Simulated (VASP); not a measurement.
# Na16H (a cell with a defect) in VASP: further runs

The runs below take Na16H (a cell with a defect) through single point, with PBE.

Program: VASP 6.6.1. These are calculated values, not measurements. Logs are shortened: lines on timing, memory, paths and dates and some standing lists are left out, and cuts for length are marked.

## Step 1: The cell of the first run

The cell holds a defect, 17 atoms: a = 8.460 Å, b = 8.460 Å, c = 8.460 Å, α = 90.00°, β = 90.00°, γ = 90.00°.

## Step 2: Single point, PBE

Input file INCAR:

```
ALGO = Normal
EDIFF = 1E-6
ENCUT = 520
GGA = PE
ISIF = 2
ISMEAR = 0
LASPH = True
LCHARG = False
LREAL = Auto
LWAVE = False
NBANDS = 70
NELM = 100
PREC = Accurate
SIGMA = 0.15
```

Input file KPOINTS:

```
k-points
0
Gamma
  2 2 2
```

Input file POSCAR:

```
Na16H
1.0
    8.4600000000      0.0000000000      0.0000000000
    0.0000000000      8.4600000000      0.0000000000
    0.0000000000      0.0000000000      8.4600000000
Na H
16 1
Direct
    0.0110075078     -0.0000193073     -0.0052608935
    0.4888787263     -0.0000193813     -0.0052903344
    0.0154897233      0.5000686550      0.0057536770
   -0.0104877396      0.0000065960      0.5104080344
    0.2499139219      0.2395379615      0.2676881612
    0.4845573998      0.5000682683      0.0059267001
    0.5104057167      0.0000064828      0.5104120971
    0.7499823338      0.2391225883      0.2398360923
   -0.0107788978      0.5000799850      0.4820607878
    0.2499140183      0.7606536673      0.2677686497
    0.2499281980      0.2658587226      0.7443650113
    0.5105526541      0.5000800453      0.4821566700
    0.7499822265      0.7609447396      0.2398400296
    0.7500131126      0.2610790541      0.7551621382
    0.2499277967      0.7340972859      0.7445119823
    0.7500130742      0.7390152697      0.7551366315
    0.2500774271      0.4999295670      0.8753396653
```

Potentials or basis: VASP PAW PBE potentials, release 64 (Na_pv, H).

Launch:

```sh
> cat potpaw_PBE.64/Na_pv/POTCAR potpaw_PBE.64/H/POTCAR > POTCAR
> mpirun -np 1 vasp_std > vasp.out
```

OUTCAR:

```text
EDIFF = 1E-6
   ENCUT = 520
   GGA = PE
   ISIF = 2
   ISMEAR = 0
   LASPH = True
   LREAL = Auto
   NELM = 100
   PREC = Accurate

 ion  position               nearest neighbor table
   1  0.011  1.000  0.995-
   2  0.489  1.000  0.995-
   3  0.015  0.500  0.006-
   4  0.990  0.000  0.510-
   5  0.250  0.240  0.268-
   6  0.485  0.500  0.006-
[... 9 lines left out ...]
  16  0.750  0.739  0.755-
  17  0.250  0.500  0.875-

  LATTYP: Found a simple cubic cell.
 ALAT       =     8.4600000000

  Lattice vectors:

 A1 = (   8.4600000000,   0.0000000000,   0.0000000000)
 A2 = (   0.0000000000,   8.4600000000,   0.0000000000)
 A3 = (   0.0000000000,   0.0000000000,   8.4600000000)

Analysis of symmetry for initial positions (statically):
=====================================================================
 Subroutine PRICEL returns:
 Original cell was already a primitive cell.

 Routine SETGRP: Setting up the symmetry group for a
 simple cubic supercell.

 Subroutine GETGRP returns: Found  1 space group operations
 (whereof  1 operations were pure point group operations)
 out of a pool of 48 trial point group operations.

The static configuration has the point symmetry C_1 .

Analysis of symmetry for dynamics (positions and initial velocities):
=====================================================================
 Subroutine PRICEL returns:
 Original cell was already a primitive cell.

 Routine SETGRP: Setting up the symmetry group for a
 simple cubic supercell.

 Subroutine GETGRP returns: Found  1 space group operations
 (whereof  1 operations were pure point group operations)
 out of a pool of 48 trial point group operations.

The dynamic configuration has the point symmetry C_1 .

 Subroutine INISYM returns: Found  1 space group operations
 (whereof  1 operations are pure point group operations),
 and found     1 'primitive' translations

----------------------------------------------------------------------------------------

                                     Primitive cell

  volume of cell :     605.4957

  direct lattice vectors                    reciprocal lattice vectors
     8.460000000  0.000000000  0.000000000     0.118203310  0.000000000  0.000000000
     0.000000000  8.460000000  0.000000000     0.000000000  0.118203310  0.000000000
     0.000000000  0.000000000  8.460000000     0.000000000  0.000000000  0.118203310

  length of vectors
     8.460000000  8.460000000  8.460000000     0.118203310  0.118203310  0.118203310

  position of ions in fractional coordinates (direct lattice)
     0.011007508  0.999980693  0.994739106
     0.488878726  0.999980619  0.994709666
     0.015489723  0.500068655  0.005753677
     0.989512260  0.000006596  0.510408034
     0.249913922  0.239537961  0.267688161
     0.484557400  0.500068268  0.005926700
[... 9 lines left out ...]
     0.750013074  0.739015270  0.755136632
     0.250077427  0.499929567  0.875339665

  ion indices of the primitive-cell ions
   primitive index   ion index
                 1           1
                 2           2
                 3           3
                 4           4
                 5           5
                 6           6
[... 9 lines left out ...]
                16          16
                17          17

----------------------------------------------------------------------------------------

 KPOINTS: k-points

Automatic generation of k-mesh.
 Grid dimensions read from file:
 generate k-points for:    2    2    2

 Generating k-lattice:

  Cartesian coordinates                     Fractional coordinates (reciprocal lattice)
     0.059101655  0.000000000  0.000000000     0.500000000  0.000000000  0.000000000
     0.000000000  0.059101655  0.000000000     0.000000000  0.500000000  0.000000000
     0.000000000  0.000000000  0.059101655     0.000000000  0.000000000  0.500000000

  Length of vectors
     0.059101655  0.059101655  0.059101655

  Shift w.r.t. Gamma in fractional coordinates (k-lattice)
     0.000000000  0.000000000  0.000000000

 Subroutine IBZKPT returns following result:
 ===========================================

 Found      8 irreducible k-points:

 Following reciprocal coordinates:
            Coordinates               Weight
  0.000000  0.000000  0.000000      1.000000
  0.500000  0.000000  0.000000      1.000000
  0.000000  0.500000  0.000000      1.000000
  0.000000  0.000000  0.500000      1.000000
  0.500000  0.500000  0.000000      1.000000
  0.000000  0.500000  0.500000      1.000000
  0.500000  0.000000  0.500000      1.000000
  0.500000  0.500000  0.500000      1.000000
   k-points           NKPTS =      8   k-points in BZ     NKDIM =      8   number of bands    NBANDS=     70
   number of dos      NEDOS =    301   number of ions     NIONS =     17
   total plane-waves  NPLWV = 262144
   dimension x,y,z NGX =    64 NGY =   64 NGZ =   64
   dimension x,y,z NGXF=   128 NGYF=  128 NGZF=  128
   ions per type =              16   1
   NGX,Y,Z   is equivalent  to a cutoff of  12.58, 12.58, 12.58 a.u.
   NGXF,Y,Z  is equivalent  to a cutoff of  25.15, 25.15, 25.15 a.u.
 SYSTEM =  unknown system
   PREC   = accura    normal or accurate (medium, high low for compatibility)
   ISTART =      0    job   : 0-new  1-cont  2-samecut
   ICHARG =      2    charge: 1-file 2-atom 10-const
   ISPIN  =      1    spin polarized calculation?
   LNONCOLLINEAR =      F non collinear calculations
   LSORBIT =      F    spin-orbit coupling
   LASPH  =      T    aspherical Exc in radial PAW
   ENCUT  =  520.0 eV  38.22 Ry    6.18 a.u.  15.73 15.73 15.73*2*pi/ulx,y,z
   NELM   =    100;   NELMIN=  2; NELMDL= -5     # of ELM steps
   EDIFF  = 0.1E-05   stopping-criterion for ELM
   LREAL  =      T    real-space projection
   EDIFFG = 0.1E-04   stopping-criterion for IOM
   NSW    =      0    number of steps for IOM
   IBRION =     -1    ionic relax: 0-MD 1-quasi-New 2-CG
   NFREE  =      0    steps in history (QN), initial steepest desc. (CG)
   ISIF   =      2    stress and relaxation
   ISYM   =      2    0-nonsym 1-usesym 2-fastsym
   POTIM  = 0.5000    time-step for ionic-motion
   TEBEG  =    0.0;   TEEND  =   0.0 temperature during run
   PSTRESS=    0.0 pullay stress
   NELECT =     113.0000    total number of electrons
   NUPDOWN=      -1.0000    fix difference up-down
   EMIN   =  10.00;   EMAX   =-10.00  energy-range for DOS
   EFERMI =   0.00;   METHOD = LEGACY
   ISMEAR =     0;   SIGMA  =   0.15  broadening in eV -4-tet -1-fermi 0-gaus
   EFERMI_NEDOS =   21; number of points for ismear=-14 and -15
   IALGO  =     38    algorithm
   IMIX   =      4    mixing-type and parameters
     AMIX     =   0.40;   BMIX     =  1.00
     AMIX_MAG =   1.60;   BMIX_MAG =  1.00
  volume/ion in A,a.u.               =      35.62       240.36
  Fermi-wavevector in a.u.,A,eV,Ry     =   0.935543  1.767921 11.908383  0.875241
  Thomas-Fermi vector in A             =   2.062462
   LORBIT       =      0    0 simple, 1 ext, 2 COOP (PROOUT), +10 PAW based schemes
   GGA     = PE    functional components
   LHFCALC =     F    Hartree Fock is set to
   AEXX    =    0.0000 exact exchange contribution
   IVDW    =     0    specifies the selected vdW correction
   LEPSILON=     F    determine dielectric tensor
   LRPA    =     F    only Hartree local field effects (RPA)
 non-spin polarized calculation
 Gauss-broadening in eV      SIGMA  =   0.15
  energy-cutoff  :      520.00
  volume of cell :      605.50
 maximum number of plane-waves:     16384
 NGX is ok and might be reduce to    64

 number of electron     113.0000021 magnetization

 Free energy of the ion-electron system (eV)
  ---------------------------------------------------
  ext. energy  EPLUGINS =         0.00000000
  ---------------------------------------------------
  free energy    TOTEN  =       -24.03537999 eV

  energy without entropy =      -23.82733024  energy(sigma->0) =      -23.93135511

 E-fermi :   0.1661     XC(G=0):  -6.4693

 val. band max:       -0.0012359204   @ k =   0.0000   0.0000   0.0000
 cond. band min:       0.1956012622   @ k =   0.0000   0.5000   0.5000
 fundamental gap:      0.1968371826
 Fermi energy:         0.1661089714

 k-point     1 :       0.0000    0.0000    0.0000
  band No.  band energies     occupation
      1     -24.6847      2.00000
      2     -24.6836      2.00000
      3     -24.6809      2.00000
      4     -24.6804      2.00000
      5     -24.6791      2.00000
      6     -24.6753      2.00000
[... 60 lines left out ...]
     67       1.4832      0.00000
     68       2.4330      0.00000

 k-point     2 :       0.5000    0.0000    0.0000
  band No.  band energies     occupation
      1     -24.6842      2.00000
      2     -24.6824      2.00000
      3     -24.6807      2.00000
      4     -24.6805      2.00000
      5     -24.6775      2.00000
      6     -24.6761      2.00000
[... 60 lines left out ...]
     67       1.9850      0.00000
     68       1.9902      0.00000

 k-point     3 :       0.0000    0.5000    0.0000
  band No.  band energies     occupation
      1     -24.6838      2.00000
      2     -24.6829      2.00000
      3     -24.6809      2.00000
      4     -24.6802      2.00000
      5     -24.6775      2.00000
      6     -24.6761      2.00000
[... 344 lines left out ...]
     67       2.5034      0.00000
     68       2.5151      0.00000

 k-point     8 :       0.5000    0.5000    0.5000
  band No.  band energies     occupation
      1     -24.6827      2.00000
      2     -24.6822      2.00000
      3     -24.6818      2.00000
      4     -24.6799      2.00000
      5     -24.6759      2.00000
      6     -24.6756      2.00000
[... 60 lines left out ...]
     67       2.5020      0.00000
     68       2.5053      0.00000
 [bands above 68 left out]

------------------------ aborting loop because EDIFF is reached ----------------------------------------

  FORCE on cell =-STRESS in cart. coord.  units (eV):
  Direction    XX          YY          ZZ          XY          YZ          ZX
  --------------------------------------------------------------------------------------
  -------------------------------------------------------------------------------------
  Total       -0.4422096     -0.4339364     -0.4094825      0.0000093     -0.0001863     -0.0001803
  in kB       -1.1701125     -1.1482212     -1.0835147      0.0000245     -0.0004929     -0.0004770
  external PRESSURE =      -1.1339494 kB  Pullay stress =       0.0000000 kB

 VOLUME and BASIS-vectors are now :
 -----------------------------------------------------------------------------
  energy-cutoff  :      520.00
  volume of cell :      605.50
      direct lattice vectors                 reciprocal lattice vectors
     8.460000000  0.000000000  0.000000000     0.118203310  0.000000000  0.000000000
     0.000000000  8.460000000  0.000000000     0.000000000  0.118203310  0.000000000
     0.000000000  0.000000000  8.460000000     0.000000000  0.000000000  0.118203310

 POSITION                                       TOTAL-FORCE (eV/Angst)
 -----------------------------------------------------------------------------------
      0.09312      8.45984      8.41549        -0.002508      0.000205     -0.001703
      4.13591      8.45984      8.41524         0.002688      0.000201     -0.001568
      0.13104      4.23058      0.04868         0.009150     -0.000180     -0.007018
      8.37127      0.00006      4.31805        -0.003080      0.000090      0.004911
      2.11427      2.02649      2.26464         0.000072      0.002243      0.000002
      4.09936      4.23058      0.05014        -0.009737     -0.000172     -0.008053
[... 9 lines left out ...]
      6.34511      6.25207      6.38846        -0.000205      0.002660      0.001740
      2.11566      4.22940      7.40537        -0.000228      0.000231      0.001004
 -----------------------------------------------------------------------------------
    total drift:                                0.000043     -0.000217      0.000484

  FREE ENERGIE OF THE ION-ELECTRON SYSTEM (eV)
  ---------------------------------------------------
  free  energy   TOTEN  =       -24.0353799913 eV

  energy  without entropy=      -23.8273302358  energy(sigma->0) =      -23.93135511
```

Run time: 7.6 min. Hardware: 1 thread of Intel Xeon 8481C, shared host; peak memory 0.64 GiB.

What came out:

* Free energy: -24.0354 eV
* Pressure: -0.1 GPa
* Largest force: 0.013 eV/Å
* Band gap on the k mesh: zero (an odd number of electrons rules out a gap without spin polarisation)

Forces on the atoms (eV/Å):
```
Na  -0.003  0.000 -0.002
Na   0.003  0.000 -0.002
Na   0.009  0.000 -0.007
Na  -0.003  0.000  0.005
Na   0.000  0.002  0.000
Na  -0.010  0.000 -0.008
Na   0.003  0.000  0.005
Na   0.000 -0.003 -0.005
Na   0.003  0.000  0.001
Na   0.000 -0.003  0.000
Na   0.000  0.009  0.007
Na  -0.003  0.000  0.000
Na   0.000  0.003 -0.005
Na   0.000 -0.003  0.002
Na   0.000 -0.008  0.006
Na   0.000  0.003  0.002
H    0.000  0.000  0.001
```

Levels at points of the mesh, in eV from the Fermi level:
```
           k point  band 54  band 55  band 56  band 57  band 58  band 59
(0.00, 0.00, 0.00)    -0.99    -0.96    -0.17     0.85     0.87     0.87
(0.50, 0.00, 0.00)    -0.47    -0.46    -0.46    -0.45    -0.44     0.52
(0.00, 0.50, 0.00)    -0.47    -0.46    -0.46    -0.45    -0.44     0.52
(0.00, 0.00, 0.50)    -0.48    -0.47    -0.46    -0.46    -0.44     0.50
(0.50, 0.50, 0.00)     0.04     0.04     0.05     0.05     0.05     0.05
(0.00, 0.50, 0.50)     0.03     0.03     0.04     0.04     0.05     0.06
(0.50, 0.00, 0.50)     0.03     0.03     0.04     0.04     0.05     0.06
(0.50, 0.50, 0.50)    -1.50    -1.49    -1.49     0.15     2.28     2.28
```

Caveat: the k points lie up to 0.37 Å⁻¹ apart, too coarse for converged energies and pressures of a metal.

## Step 3: Single point, PBE

Input file INCAR:

```
SYSTEM = Na16H
  ALGO = Normal
  EDIFF = 1E-7
  ENCUT = 520
  GGA = PE
  ISIF = 2
  ISMEAR = 0
  LASPH = .TRUE.
  LCHARG = .FALSE.
  LREAL = Auto
  LWAVE = .FALSE.
  NBANDS = 70
  NELM = 80
  PREC = Accurate
  SIGMA = 0.15
```

Input file KPOINTS:

```
k-points
0
G
  2 2 2
  0 0 0
```

Input file POSCAR:

```
Na16H
1.0
    8.4600000000      0.0000000000      0.0000000000
    0.0000000000      8.4600000000      0.0000000000
    0.0000000000      0.0000000000      8.4600000000
Na H
16 1
Direct
    0.0053814732      0.0000595196     -0.0105881442
    0.4895345624      0.0000388753      0.0125741190
   -0.0045494692      0.5001366079     -0.0172546697
    0.0053185421      0.0000622021      0.5112124801
    0.2439970290      0.2612549704      0.2502299764
    0.5176163311      0.5000902485      0.0106172592
    0.4895390234      0.0000408011      0.4881827254
    0.7620076092      0.2402254209      0.2501804280
   -0.0053382222      0.5001493790      0.5171873454
    0.2439759467      0.7388559425      0.2502279652
    0.2565456120      0.2647845143      0.7507596509
    0.5173711384      0.5000908242      0.4902831633
    0.7620088843      0.7599196847      0.2501789897
    0.7317703806      0.2394344234      0.7505570602
    0.2564112531      0.7351804524      0.7507462801
    0.7317353998      0.7607014819      0.7505558925
    0.1270497661      0.5000514519      0.7495366585
```

Potentials or basis: VASP PAW PBE potentials, release 64 (Na_pv, H).

Launch:

```sh
> cat potpaw_PBE.64/Na_pv/POTCAR potpaw_PBE.64/H/POTCAR > POTCAR
> mpirun -np 1 vasp_std > vasp.out
```

Run time: 7.8 min. Hardware: 1 thread of Intel Xeon 8481C, shared host; peak memory 0.64 GiB.

Results (log left out):

```yaml
Free_energy: -24.0355 eV
Pressure: -0.1 GPa
Largest_force: 0.014 eV/Å
Band_gap_on_the_k_mesh: zero (an odd number of electrons rules out a gap without spin polarisation)
```

Forces on the atoms (eV/Å):
```
Na   0.001  0.000  0.000
Na  -0.001  0.000  0.000
Na   0.002 -0.001 -0.002
Na   0.002  0.000  0.001
Na  -0.001  0.000  0.000
Na   0.000  0.000  0.002
Na  -0.001  0.000  0.000
Na  -0.001 -0.002  0.000
Na   0.007 -0.001  0.005
Na   0.000  0.000  0.000
Na  -0.009  0.010 -0.003
Na   0.001  0.000 -0.002
Na  -0.001  0.002  0.000
Na   0.001 -0.001 -0.001
Na  -0.008 -0.008 -0.003
Na   0.001  0.001 -0.001
H    0.005 -0.001  0.004
```

Levels at points of the mesh, in eV from the Fermi level:
| k point | band 52 | band 53 | band 54 | band 55 | band 56 | band 57 | band 58 | band 59 | band 60 | band 61 |
| --- | --- | --- | --- | --- | --- | --- | --- | --- | --- | --- |
| (0.00, 0.00, 0.00) | -1.00 | -0.99 | -0.99 | -0.96 | -0.17 | 0.85 | 0.87 | 0.87 | 0.88 | 0.88 |
| (0.50, 0.00, 0.00) | -0.48 | -0.48 | -0.48 | -0.47 | -0.46 | -0.46 | -0.44 | 0.50 | 1.34 | 1.34 |
| (0.00, 0.50, 0.00) | -0.48 | -0.48 | -0.47 | -0.46 | -0.46 | -0.46 | -0.44 | 0.52 | 1.35 | 1.36 |
| (0.00, 0.00, 0.50) | -0.48 | -0.48 | -0.47 | -0.46 | -0.46 | -0.45 | -0.44 | 0.52 | 1.35 | 1.36 |
| (0.50, 0.50, 0.00) | -2.03 | -1.21 | 0.03 | 0.03 | 0.04 | 0.04 | 0.05 | 0.06 | 0.06 | 1.12 |
| (0.00, 0.50, 0.50) | -2.04 | -1.24 | 0.05 | 0.05 | 0.05 | 0.05 | 0.05 | 0.05 | 0.05 | 1.03 |
| (0.50, 0.00, 0.50) | -2.03 | -1.21 | 0.03 | 0.03 | 0.04 | 0.04 | 0.05 | 0.06 | 0.06 | 1.13 |
| (0.50, 0.50, 0.50) | -1.53 | -1.51 | -1.51 | -1.49 | -1.49 | 0.15 | 2.28 | 2.28 | 2.29 | 2.31 |

Caveat: the k points lie up to 0.37 Å⁻¹ apart, too coarse for converged energies and pressures of a metal.

The gap in the log of VASP goes by the Fermi energy; the results here count the filled bands.